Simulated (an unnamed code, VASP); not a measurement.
One calculation of GaN, two programs

```
Ga N
1.0
     3.23084    0.00000    0.00000
    -1.61542    2.79799    0.00000
     0.00000    0.00000    5.10584
Ga N
2 2
Direct
  0.33333 0.66667 0.99911
  0.66667 0.33333 0.49911
  0.33333 0.66667 0.37589
  0.66667 0.33333 0.87589
```

Change from the starting cell: strain +0.015 along x and y, -0.015 along z, atoms carried along.

Alike in both runs: task single point; functional r2SCAN; k mesh 12 × 12 × 6; occupations gaussian, width 0.05 eV; no spin polarisation.

```csv
,VASP,unnamed code
version,VASP 6.6.1,unnamed code
potentials or method,"VASP PAW PBE potentials, release 64 (Ga_d, N)","scalar-relativistic, plane waves, PAW"
plane-wave cutoff (eV),520,500
valence electrons in the cell,36,36
```

```tsv
	VASP	unnamed code	unnamed code less VASP
gap on the k mesh at the Fermi level (eV)	2.25	2.26	+0.007
least direct gap on the mesh (eV)	2.25	2.26	+0.007
pressure (GPa)	-1.6	-2.6	-0.98
traceless stress, the component that is largest in VASP (GPa)	7.77	7.77	-0.008
rms of the force components (eV/Å)	0.196	0.186	-0.0098
```

VASP's potentials were made for PBE, not for r2SCAN. Atom by atom the forces differ by 0.010 eV/Å (rms over components).

Time and hardware:

|  | VASP | unnamed code |
| --- | --- | --- |
| wall time | not given | 8 s |
| run on | 1 core | 2 threads |
| processor | Intel Xeon Platinum 8488C (Sapphire Rapids) | virtual AMD Turin (Zen 5) |
| launch command | `mpirun -np 1 vasp_std > vasp.out` | `dft run input.yaml --threads 2 --pin off --max-ram 5120MiB --backend cpu --events-out ev --progress --plain --runs-dir out` |

Each time is that of a single run on a host shared with other jobs, which can slow it. A run may also have computed things that aren't shown. The unnamed code was a development build. These times show the scale of the cost.
